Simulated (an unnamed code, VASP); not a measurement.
**BO in VASP and in the unnamed code**

```
CELL_PARAMETERS angstrom
1.19633 0.69070 4.64586
-1.19633 0.69070 4.64586
0.00000 -1.38141 4.64586
ATOMIC_POSITIONS crystal
B 0.26628 0.26628 0.26628
O 0.97589 0.97589 0.97589
```

Alike in both runs: task relaxation of cell and atoms; functional PBE; k mesh 24 × 24 × 24; occupations gaussian, width 0.1 eV; no spin polarisation.

|  | VASP | unnamed code |
| --- | --- | --- |
| version | VASP 6.6.1 | unnamed code |
| potentials or method | VASP PAW PBE potentials, release 64 (B, O) | scalar-relativistic, plane waves, PAW |
| plane-wave cutoff (eV) | 600 | 420 |
| valence electrons in the cell | 9 | 9 |

```tsv
	VASP	unnamed code	unnamed code less VASP
gap on the k mesh at the Fermi level, each at its own relaxed structure (eV)	none	none	-
relaxed volume (Å³/atom)	11.53	11.95	+0.413
relaxed length of the cell vector where the two differ most in proportion (Å)	4.845	5.017	+0.1718
```

A gap of «none» marks a metal or a gap that the smearing closes.

Time and hardware:

|  | VASP | unnamed code |
| --- | --- | --- |
| wall time | not given | 7.3 min |
| run on | 1 core | 1 thread |
| processor | AMD EPYC 9R45 (Zen 5) | Arm Neoverse V2 |
| launch command | `mpirun -np 1 vasp_std > vasp.out` | `dft run input.yaml --threads 1 --pin off --max-ram 2048MiB --backend cpu --events-out ev --progress --plain --runs-dir out` |

Each time is that of a single run on a host shared with other jobs, which can slow it. The unnamed code's time covers its whole relaxation, of 15 steps. The unnamed code was a development build. These times show the scale of the cost.
